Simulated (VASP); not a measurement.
**YSb: single point with LDA**

YSb:

```xyz
2
Lattice="0.0000 3.0532 3.0532 3.0532 0.0000 3.0532 3.0532 3.0532 0.0000" Properties=species:S:1:pos:R:3 pbc="T T T"
Y     3.0532    3.0532    3.0532
Sb    0.0000    0.0000    0.0000
```

| Quantity | Value |
| --- | --- |
| Program | VASP 6.6.1 |
| Task | single point |
| Functional | LDA |
| Potentials or basis | VASP PAW LDA potentials, release 64 (Y_sv, Sb) |
| Cutoff | 500 eV |
| k mesh | 8 × 8 × 8 |
| Occupations | fermi-dirac, width 0.05 eV |
| Spin | no spin polarisation |
| Dipole correction | no |
| Further INCAR settings | ALGO = Normal; EDIFF = 1e-06; NBANDS = 15 |

```
Pressure               : -1.3 GPa
Band gap on the k mesh : zero (bands 8 and 9 overlap by 1.37 eV)
```

Levels at points of the mesh, in eV from the Fermi level:
```tsv
k point	band 5	band 6	band 7	band 8	band 9	band 10	band 11	band 12
(0.00, 0.00, 0.00)	-10.00	0.83	0.83	0.83	1.05	1.05	1.05	1.74
(0.50, 0.00, 0.00)	-8.42	-4.31	-1.84	-1.84	2.92	2.92	3.20	3.48
(0.50, 0.50, 0.00)	-8.79	-2.89	-0.68	-0.68	-0.54	2.61	3.02	3.62
```

Wall time 13 s on 1 thread of Intel(R) Xeon(R) Processor (Emerald Rapids) (shared host), peak memory 0.18 GiB.

Caveat: spin-orbit coupling is left out, which moves the levels of the heavy elements.
